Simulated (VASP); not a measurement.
Crystal: Ga4As3P.

```
P Ga As
1.0
     5.41895    0.00000    0.00000
     0.00000    5.41895    0.00000
     0.00000    0.00000    5.41895
P Ga As
1 4 3
Direct
  0.00000 0.00000 0.00000
  0.75000 0.75000 0.75000
  0.25000 0.25000 0.75000
  0.25000 0.75000 0.25000
  0.75000 0.25000 0.25000
  0.50000 0.50000 0.00000
  0.50000 0.00000 0.50000
  0.00000 0.50000 0.50000
```

```yaml
Program: VASP 6.6.1
Task: relaxation of cell and atoms
Functional: PBE
Potentials_or_basis: VASP PAW PBE potentials, release 64 (P, Ga_d, As)
Cutoff: 600 eV
k_mesh: 4 × 4 × 4
Occupations: fermi-dirac, width 0.02 eV
Spin: no spin polarisation
```

At the start: pressure 13.2 GPa; volume 19.89 Å³/atom.

Task: Where does the relaxation end?

Result: Over 14 steps the energy falls by 119.7 meV/atom and the volume is 23.00 Å³/atom (+15.6 %); space group P-43m (No. 215, to 0.1 Å) before and after.

The path:
```
step  energy change (eV)  largest force (eV/Å)  pressure (GPa)  volume (Å³)
   1              0.0000                0.7995           13.20       159.13
   2             -0.7218                0.0521           -4.28       199.93
   3             -0.9478                0.2468           -0.21       184.44
   4             -0.9475                0.2549            0.13       183.91
   5             -0.9554                0.1193            0.12       183.59
   6             -0.9573                0.0239            0.28       183.38
   7             -0.9574                0.0135            0.20       183.35
   8             -0.9574                0.0061            0.24       183.34
   9             -0.9575                0.0027           -0.10       184.30
  10             -0.9577                0.0019            0.11       183.84
  11             -0.9577                0.0021           -0.14       184.08
  12             -0.9577                0.0026            0.04       183.94
  13             -0.9577                0.0012           -0.04       183.99
  14             -0.9577                0.0016           -0.02       183.96
```

Final structure:
```
P Ga As
1.0
     5.68736    0.00000    0.00000
     0.00000    5.68736    0.00000
     0.00000    0.00000    5.68736
P Ga As
1 4 3
Direct
  0.00000 0.00000 0.00000
  0.75470 0.75470 0.75470
  0.24530 0.24530 0.75470
  0.24530 0.75470 0.24530
  0.75470 0.24530 0.24530
  0.50000 0.50000 0.00000
  0.50000 0.00000 0.50000
  0.00000 0.50000 0.50000
```

Caveat: the volume moved by over 15 % at a fixed basis, so the end points are rough.

Time and hardware: the PBE cell relaxation behind this (8 atoms in its input) took 7.1 min of wall time on one MPI rank of Intel Xeon 6975P-C (Granite Rapids). Command: `mpirun -np 1 vasp_std > vasp.out`. The host was shared, so the time is rough.
